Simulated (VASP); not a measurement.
# Si4Ge2Ir (P4/mmm) in VASP: further runs

The runs below take Si4Ge2Ir through single point, relaxation of shape and atoms at fixed volume, with PBE.

All numbers are computed with VASP 6.6.1; they aren't measurements. Logs are shortened: lines on timing, memory, paths and dates and some standing lists are left out, and cuts for length are marked.

## 1. The cell of the first run

Symmetry: P4/mmm, No. 123, tetragonal system. The conventional cell has a = 3.950 Å, b = 3.950 Å, c = 7.503 Å, α = 90.00°, β = 90.00°, γ = 90.00°. Within 4.0 Å of Si (site symmetry 2mm) lie 4 Ge at 2.71 to 2.74 Å and 2 Ir at 2.71 Å and 10 Si at 2.79 to 3.95 Å. Ge (site symmetry 4/mmm) has 8 Si at 2.71 Å and 4 Ir at 2.79 Å within 3.6 Å. Ge (site symmetry 4/mmm) has 8 Si at 2.74 Å within 3.6 Å. Ir (site symmetry 4/mmm) has 8 Si at 2.71 Å and 4 Ge at 2.79 Å within 3.6 Å.

The cell was generated, and may not be a known phase.

## 2. Single point, PBE

File INCAR:

```
PREC = Accurate ; ENCUT = 500
EDIFF = 1E-6 ; ISMEAR = 0
SIGMA = 0.2 ; LREAL = False
LASPH = True ; NELM = 120
ALGO = Normal ; ISIF = 2
LWAVE = False ; LCHARG = False
GGA = PE ; NBANDS = 36
GGA_COMPAT = False
```

File KPOINTS:

```
Automatic mesh
0
Gamma
  4 4 3
```

File POSCAR:

```
Si4Ge2Ir
1.0
    3.9504495234      0.0000000000      0.0000000000
    0.0000000000      3.9504495234      0.0000000000
    0.0000000000      0.0000000000      7.5032139530
Si Ge Ir
4 2 1
Direct
    0.0000000000      0.5000000000      0.2476475046
    0.5000000000      0.0000000000      0.7523524954
    0.0000000000      0.5000000000      0.7523524954
    0.5000000000      0.0000000000      0.2476475046
    0.0000000000      0.0000000000      0.0000000000
    0.5000000000      0.5000000000      0.5000000000
    0.5000000000      0.5000000000      0.0000000000
```

Potentials or basis: VASP PAW PBE potentials, release 64 (Si, Ge_d, Ir).

The run is started by

```bash
> cat potpaw_PBE.64/Si/POTCAR potpaw_PBE.64/Ge_d/POTCAR potpaw_PBE.64/Ir/POTCAR > POTCAR
> mpirun -np 1 vasp_std > vasp.out
```

OUTCAR:

```text
PREC = Accurate
   ENCUT = 500
   EDIFF = 1E-6
   ISMEAR = 0
   LREAL = False
   LASPH = True
   NELM = 120
   ISIF = 2
   GGA = PE

 ion  position               nearest neighbor table
   1  0.000  0.500  0.248-   5 2.71   7 2.71   5 2.71   7 2.71   6 2.74   6 2.74   4 2.79   4 2.79
                             4 2.79   4 2.79
   2  0.500  0.000  0.752-   5 2.71   7 2.71   7 2.71   5 2.71   6 2.74   6 2.74   3 2.79   3 2.79
                             3 2.79   3 2.79
   3  0.000  0.500  0.752-   5 2.71   7 2.71   5 2.71   7 2.71   6 2.74   6 2.74   2 2.79   2 2.79
                             2 2.79   2 2.79
   4  0.500  0.000  0.248-   5 2.71   7 2.71   7 2.71   5 2.71   6 2.74   6 2.74   1 2.79   1 2.79
                             1 2.79   1 2.79
   5  0.000  0.000  0.000-   1 2.71   2 2.71   3 2.71   4 2.71   1 2.71   3 2.71   2 2.71   4 2.71
                             7 2.79   7 2.79   7 2.79   7 2.79
   6  0.500  0.500  0.500-   1 2.74   2 2.74   3 2.74   4 2.74   2 2.74   4 2.74   1 2.74   3 2.74

   7  0.500  0.500  0.000-   1 2.71   2 2.71   3 2.71   4 2.71   2 2.71   4 2.71   1 2.71   3 2.71
                             5 2.79   5 2.79   5 2.79   5 2.79

  LATTYP: Found a simple tetragonal cell.
 ALAT       =     3.9504495234
 C/A-ratio  =     1.8993316858

  Lattice vectors:

 A1 = (   3.9504495234,   0.0000000000,   0.0000000000)
 A2 = (   0.0000000000,   3.9504495234,   0.0000000000)
 A3 = (   0.0000000000,   0.0000000000,   7.5032139530)

Analysis of symmetry for initial positions (statically):
=====================================================================
 Subroutine PRICEL returns:
 Original cell was already a primitive cell.

 Routine SETGRP: Setting up the symmetry group for a
 simple tetragonal supercell.

 Subroutine GETGRP returns: Found 16 space group operations
 (whereof 16 operations were pure point group operations)
 out of a pool of 16 trial point group operations.

The static configuration has the point symmetry D_4h.

Analysis of symmetry for dynamics (positions and initial velocities):
=====================================================================
 Subroutine PRICEL returns:
 Original cell was already a primitive cell.

 Routine SETGRP: Setting up the symmetry group for a
 simple tetragonal supercell.

 Subroutine GETGRP returns: Found 16 space group operations
 (whereof 16 operations were pure point group operations)
 out of a pool of 16 trial point group operations.

The dynamic configuration has the point symmetry D_4h.

 Subroutine INISYM returns: Found 16 space group operations
 (whereof 16 operations are pure point group operations),
 and found     1 'primitive' translations

----------------------------------------------------------------------------------------

                                     Primitive cell

  volume of cell :     117.0955

  direct lattice vectors                    reciprocal lattice vectors
     3.950449523  0.000000000  0.000000000     0.253135749  0.000000000  0.000000000
     0.000000000  3.950449523  0.000000000     0.000000000  0.253135749  0.000000000
     0.000000000  0.000000000  7.503213953     0.000000000  0.000000000  0.133276221

  length of vectors
     3.950449523  3.950449523  7.503213953     0.253135749  0.253135749  0.133276221

  position of ions in fractional coordinates (direct lattice)
     0.000000000  0.500000000  0.247647505
     0.500000000  0.000000000  0.752352495
     0.000000000  0.500000000  0.752352495
     0.500000000  0.000000000  0.247647505
     0.000000000  0.000000000  0.000000000
     0.500000000  0.500000000  0.500000000
     0.500000000  0.500000000  0.000000000

  ion indices of the primitive-cell ions
   primitive index   ion index
                 1           1
                 2           2
                 3           3
                 4           4
                 5           5
                 6           6
                 7           7

----------------------------------------------------------------------------------------

 KPOINTS: Automatic mesh

Automatic generation of k-mesh.
 Grid dimensions read from file:
 generate k-points for:    4    4    3

 Generating k-lattice:

  Cartesian coordinates                     Fractional coordinates (reciprocal lattice)
     0.063283937  0.000000000  0.000000000     0.250000000  0.000000000  0.000000000
     0.000000000  0.063283937  0.000000000     0.000000000  0.250000000  0.000000000
     0.000000000  0.000000000  0.044425407     0.000000000  0.000000000  0.333333333

  Length of vectors
     0.063283937  0.063283937  0.044425407

  Shift w.r.t. Gamma in fractional coordinates (k-lattice)
     0.000000000  0.000000000  0.000000000

 Subroutine IBZKPT returns following result:
 ===========================================

 Found     12 irreducible k-points:

 Following reciprocal coordinates:
            Coordinates               Weight
  0.000000  0.000000  0.000000      1.000000
  0.250000  0.000000  0.000000      4.000000
  0.500000  0.000000  0.000000      2.000000
  0.250000  0.250000  0.000000      4.000000
  0.500000  0.250000  0.000000      4.000000
  0.500000  0.500000  0.000000      1.000000
  0.000000  0.000000  0.333333      2.000000
  0.250000  0.000000  0.333333      8.000000
  0.500000  0.000000  0.333333      4.000000
  0.250000  0.250000  0.333333      8.000000
  0.500000  0.250000  0.333333      8.000000
  0.500000  0.500000  0.333333      2.000000
   k-points           NKPTS =     12   k-points in BZ     NKDIM =     12   number of bands    NBANDS=     36
   number of dos      NEDOS =    301   number of ions     NIONS =      7
   total plane-waves  NPLWV =  50400
   dimension x,y,z NGX =    30 NGY =   30 NGZ =   56
   dimension x,y,z NGXF=    60 NGYF=   60 NGZF=  112
   ions per type =               4   2   1
   NGX,Y,Z   is equivalent  to a cutoff of  12.62, 12.62, 12.41 a.u.
   NGXF,Y,Z  is equivalent  to a cutoff of  25.25, 25.25, 24.82 a.u.
 SYSTEM =  unknown system
   PREC   = accura    normal or accurate (medium, high low for compatibility)
   ISTART =      0    job   : 0-new  1-cont  2-samecut
   ICHARG =      2    charge: 1-file 2-atom 10-const
   ISPIN  =      1    spin polarized calculation?
   LNONCOLLINEAR =      F non collinear calculations
   LSORBIT =      F    spin-orbit coupling
   LASPH  =      T    aspherical Exc in radial PAW
   ENCUT  =  500.0 eV  36.75 Ry    6.06 a.u.   7.20  7.20 13.68*2*pi/ulx,y,z
   NELM   =    120;   NELMIN=  2; NELMDL= -5     # of ELM steps
   EDIFF  = 0.1E-05   stopping-criterion for ELM
   LREAL  =      F    real-space projection
   EDIFFG = 0.1E-04   stopping-criterion for IOM
   NSW    =      0    number of steps for IOM
   IBRION =     -1    ionic relax: 0-MD 1-quasi-New 2-CG
   NFREE  =      0    steps in history (QN), initial steepest desc. (CG)
   ISIF   =      2    stress and relaxation
   ISYM   =      2    0-nonsym 1-usesym 2-fastsym
   POTIM  = 0.5000    time-step for ionic-motion
   TEBEG  =    0.0;   TEEND  =   0.0 temperature during run
   PSTRESS=    0.0 pullay stress
   NELECT =      53.0000    total number of electrons
   NUPDOWN=      -1.0000    fix difference up-down
   EMIN   =  10.00;   EMAX   =-10.00  energy-range for DOS
   EFERMI =   0.00;   METHOD = LEGACY
   ISMEAR =     0;   SIGMA  =   0.20  broadening in eV -4-tet -1-fermi 0-gaus
   EFERMI_NEDOS =   21; number of points for ismear=-14 and -15
   IALGO  =     38    algorithm
   IMIX   =      4    mixing-type and parameters
     AMIX     =   0.40;   BMIX     =  1.00
     AMIX_MAG =   1.60;   BMIX_MAG =  1.00
  volume/ion in A,a.u.               =      16.73       112.89
  Fermi-wavevector in a.u.,A,eV,Ry     =   1.256956  2.375302 21.496359  1.579938
  Thomas-Fermi vector in A             =   2.390638
   LORBIT       =      0    0 simple, 1 ext, 2 COOP (PROOUT), +10 PAW based schemes
   GGA     = PE    functional components
   LHFCALC =     F    Hartree Fock is set to
   AEXX    =    0.0000 exact exchange contribution
   IVDW    =     0    specifies the selected vdW correction
   LEPSILON=     F    determine dielectric tensor
   LRPA    =     F    only Hartree local field effects (RPA)
 non-spin polarized calculation
 Gauss-broadening in eV      SIGMA  =   0.20
  energy-cutoff  :      500.00
  volume of cell :      117.10
 maximum number of plane-waves:      2992
 NGX is ok and might be reduce to    30
   NGX = 15   NGY = 15   NGZ = 27

 number of electron      53.0000006 magnetization

 Free energy of the ion-electron system (eV)
  ---------------------------------------------------
  ext. energy  EPLUGINS =         0.00000000
  ---------------------------------------------------
  free energy    TOTEN  =       -36.86301724 eV

  energy without entropy =      -36.77134602  energy(sigma->0) =      -36.81718163

 E-fermi :   8.1700     XC(G=0): -11.1585

 val. band max:        8.1512540435   @ k =   0.5000   0.2500   0.0000
 cond. band min:       8.1971066368   @ k =   0.2500   0.0000   0.0000
 fundamental gap:      0.0458525933
 Fermi energy:         8.1699707148

 k-point     1 :       0.0000    0.0000    0.0000
  band No.  band energies     occupation
      1     -16.7770      2.00000
      2     -16.7680      2.00000
      3     -16.7630      2.00000
      4     -16.7630      2.00000
      5     -16.7480      2.00000
      6     -16.5747      2.00000
[... 28 lines left out ...]
     35      12.6987      0.00000
     36      13.3758      0.00000

 k-point     2 :       0.2500    0.0000    0.0000
  band No.  band energies     occupation
      1     -16.7730      2.00000
      2     -16.7663      2.00000
      3     -16.7648      2.00000
      4     -16.7627      2.00000
      5     -16.7460      2.00000
      6     -16.5720      2.00000
[... 28 lines left out ...]
     35      11.8004      0.00000
     36      12.7369      0.00000

 k-point     3 :       0.5000    0.0000    0.0000
  band No.  band energies     occupation
      1     -16.7693      2.00000
      2     -16.7666      2.00000
      3     -16.7645      2.00000
      4     -16.7625      2.00000
      5     -16.7439      2.00000
      6     -16.5694      2.00000
[... 28 lines left out ...]
     35      12.5627      0.00000
     36      13.1131      0.00000

 k-point     4 :       0.2500    0.2500    0.0000
  band No.  band energies     occupation
      1     -16.7692      2.00000
      2     -16.7672      2.00000
      3     -16.7649      2.00000
      4     -16.7646      2.00000
      5     -16.7450      2.00000
      6     -16.5691      2.00000
[... 28 lines left out ...]
     35      12.4569      0.00000
     36      12.6163      0.00000

 k-point     5 :       0.5000    0.2500    0.0000
  band No.  band energies     occupation
      1     -16.7680      2.00000
      2     -16.7667      2.00000
      3     -16.7655      2.00000
      4     -16.7646      2.00000
      5     -16.7440      2.00000
      6     -16.5664      2.00000
[... 187 lines left out ...]
 k-point    10 :       0.2500    0.2500    0.3333
  band No.  band energies     occupation
      1     -16.7692      2.00000
      2     -16.7672      2.00000
      3     -16.7649      2.00000
      4     -16.7646      2.00000
      5     -16.7450      2.00000
      6     -16.5691      2.00000
[... 28 lines left out ...]
     35      12.8643      0.00000
     36      13.2455      0.00000

 k-point    11 :       0.5000    0.2500    0.3333
  band No.  band energies     occupation
      1     -16.7680      2.00000
      2     -16.7668      2.00000
      3     -16.7655      2.00000
      4     -16.7646      2.00000
      5     -16.7440      2.00000
      6     -16.5664      2.00000
[... 28 lines left out ...]
     35      12.9725      0.00000
     36      13.2525      0.00000

 k-point    12 :       0.5000    0.5000    0.3333
  band No.  band energies     occupation
      1     -16.7714      2.00000
      2     -16.7668      2.00000
      3     -16.7668      2.00000
      4     -16.7620      2.00000
      5     -16.7439      2.00000
      6     -16.5635      2.00000
[... 28 lines left out ...]
     35      15.7021      0.00000
     36      15.7325      0.00000

------------------------ aborting loop because EDIFF is reached ----------------------------------------

  FORCE on cell =-STRESS in cart. coord.  units (eV):
  Direction    XX          YY          ZZ          XY          YZ          ZX
  --------------------------------------------------------------------------------------
  -------------------------------------------------------------------------------------
  Total       -0.0791134     -0.0791134      0.5742715      0.0000000      0.0000000     -0.0000000
  in kB       -1.0824808     -1.0824808      7.8575562      0.0000000      0.0000000     -0.0000000
  external PRESSURE =       1.8975315 kB  Pullay stress =       0.0000000 kB

 VOLUME and BASIS-vectors are now :
 -----------------------------------------------------------------------------
  energy-cutoff  :      500.00
  volume of cell :      117.10
      direct lattice vectors                 reciprocal lattice vectors
     3.950449523  0.000000000  0.000000000     0.253135749  0.000000000  0.000000000
     0.000000000  3.950449523  0.000000000     0.000000000  0.253135749  0.000000000
     0.000000000  0.000000000  7.503213953     0.000000000  0.000000000  0.133276221

 POSITION                                       TOTAL-FORCE (eV/Angst)
 -----------------------------------------------------------------------------------
      0.00000      1.97522      1.85815         0.000000      0.000000     -0.062873
      1.97522      0.00000      5.64506         0.000000      0.000000      0.062873
      0.00000      1.97522      5.64506        -0.000000     -0.000000      0.062873
      1.97522      0.00000      1.85815        -0.000000     -0.000000     -0.062873
      0.00000      0.00000      0.00000        -0.000000      0.000000      0.000000
      1.97522      1.97522      3.75161        -0.000000      0.000000      0.000000
      1.97522      1.97522      0.00000        -0.000000      0.000000      0.000000
 -----------------------------------------------------------------------------------
    total drift:                                0.000000      0.000000      0.000000

  FREE ENERGIE OF THE ION-ELECTRON SYSTEM (eV)
  ---------------------------------------------------
  free  energy   TOTEN  =       -36.8630172440 eV

  energy  without entropy=      -36.7713460212  energy(sigma->0) =      -36.81718163
```

Wall time 53 s (1 thread of Intel Xeon (Emerald Rapids), shared host); peak memory 0.23 GiB.

What came out:

```yaml
Free_energy: -36.8630 eV
Pressure: 0.2 GPa
Largest_force: 0.063 eV/Å
Band_gap_on_the_k_mesh: zero (an odd number of electrons rules out a gap without spin polarisation)
```

Forces in eV/Å, atoms in the order of the input:
```
Si   0.000  0.000 -0.063
Si   0.000  0.000  0.063
Si   0.000  0.000  0.063
Si   0.000  0.000 -0.063
Ge   0.000  0.000  0.000
Ge   0.000  0.000  0.000
Ir   0.000  0.000  0.000
```

Caveat: the k points lie up to 0.40 Å⁻¹ apart, too coarse for converged energies and pressures of a metal; spin-orbit coupling is left out, which moves the levels of the heavy elements; an odd number of electrons without spin polarisation forces a metal; a magnetic or distorted state may lie lower.

## 3. Relaxation of shape and atoms at fixed volume, PBE (20.41 Å³/atom)

This run uses another cell than the first one, of 20.41 Å³/atom.

File INCAR:

```
PREC = Accurate
ENCUT = 500
EDIFF = 1E-7
ISMEAR = 0
SIGMA = 0.1
LREAL = F
LASPH = T
NELM = 120
ALGO = Normal
ISIF = 4
LWAVE = F
LCHARG = F
GGA = PE
IBRION = 2
NSW = 50
EDIFFG = -0.01
GGA_COMPAT = F
NELMIN = 4
```

File KPOINTS:

```
regular mesh
0
Gamma
  8 8 4
```

File POSCAR:

```
Si4Ge2Ir
1.0
    4.1778700816      0.0000000000      0.0000000000
    0.0000000000      4.1778700816      0.0000000000
    0.0000000000      0.0000000000      8.1866974116
Si Ge Ir
4 2 1
Direct
    0.0000000000      0.5000000000      0.8282047539
    0.5000000000      0.0000000000      0.8282047539
    0.0000000000      0.5000000000      0.1717952461
    0.5000000000      0.0000000000      0.1717952461
    0.0000000000      0.0000000000      0.6517394611
    0.0000000000      0.0000000000      0.3482605389
    0.5000000000      0.5000000000      0.0000000000
```

Potentials or basis: VASP PAW PBE potentials, release 64 (Si, Ge_d, Ir).

The run is started by

```bash
> cat potpaw_PBE.64/Si/POTCAR potpaw_PBE.64/Ge_d/POTCAR potpaw_PBE.64/Ir/POTCAR > POTCAR
> mpirun -np 1 vasp_std > vasp.out
```

It took 16 min on 1 thread of Oxide Virtual Turin-like, shared host; peak memory 0.32 GiB.

It converged, with:

```yaml
Free_energy: -39.6842 eV
Energy_gained_by_relaxing: 0.8 meV/atom
Ionic_steps: 7
Pressure_after_relaxing: -2.3 GPa
Band_gap_on_the_k_mesh: zero (an odd number of electrons rules out a gap without spin polarisation)
```

Step by step:
| step | energy change (eV) | largest force (eV/Å) | pressure (GPa) | volume (Å³) |
| --- | --- | --- | --- | --- |
| 1 | 0.0000 | 0.1487 | -2.81 | 142.90 |
| 2 | -0.0037 | 0.0777 | -2.63 | 142.90 |
| 3 | -0.0052 | 0.0478 | -2.40 | 142.90 |
| 4 | -0.0056 | 0.0027 | -2.37 | 142.90 |
| 5 | -0.0056 | 0.0118 | -2.37 | 142.90 |
| 6 | -0.0058 | 0.0070 | -2.35 | 142.90 |
| 7 | -0.0059 | 0.0019 | -2.33 | 142.90 |

Final structure:
```xyz
7
Lattice="4.1684 0.0000 0.0000 0.0000 4.1684 0.0000 0.0000 0.0000 8.2241" Properties=species:S:1:pos:R:3 pbc="T T T"
Si    4.1684    2.0842    6.8273
Si    2.0842    0.0000    6.8273
Si    0.0000    2.0842    1.3968
Si    2.0842    4.1684    1.3968
Ge    0.0000    4.1684    5.3730
Ge    4.1684    0.0000    2.8511
Ir    2.0842    2.0842    0.0000
```

Levels at points of the mesh, in eV from the Fermi level:
| k point | band 24 | band 25 | band 26 | band 27 | band 28 | band 29 |
| --- | --- | --- | --- | --- | --- | --- |
| (0.00, 0.00, 0.00) | -1.69 | -1.33 | -1.33 | 0.38 | 0.38 | 0.98 |
| (0.50, 0.00, 0.00) | -1.50 | -1.41 | -0.88 | -0.46 | -0.17 | 0.46 |
| (0.50, 0.50, 0.00) | -3.07 | -3.01 | -2.57 | -0.26 | 2.16 | 2.71 |
| (0.00, 0.00, 0.50) | -1.84 | -1.57 | -0.73 | 1.03 | 1.08 | 1.35 |
| (0.50, 0.00, 0.50) | -1.75 | -1.40 | -1.02 | -0.84 | -0.17 | 1.17 |
| (0.50, 0.50, 0.50) | -3.20 | -3.20 | -3.00 | 0.28 | 1.37 | 1.37 |

Caveat: spin-orbit coupling is left out, which moves the levels of the heavy elements; an odd number of electrons without spin polarisation forces a metal; a magnetic or distorted state may lie lower.

(Part 1 of 2 ends here.)

The gap in the log of VASP goes by the Fermi energy; the results here count the filled bands.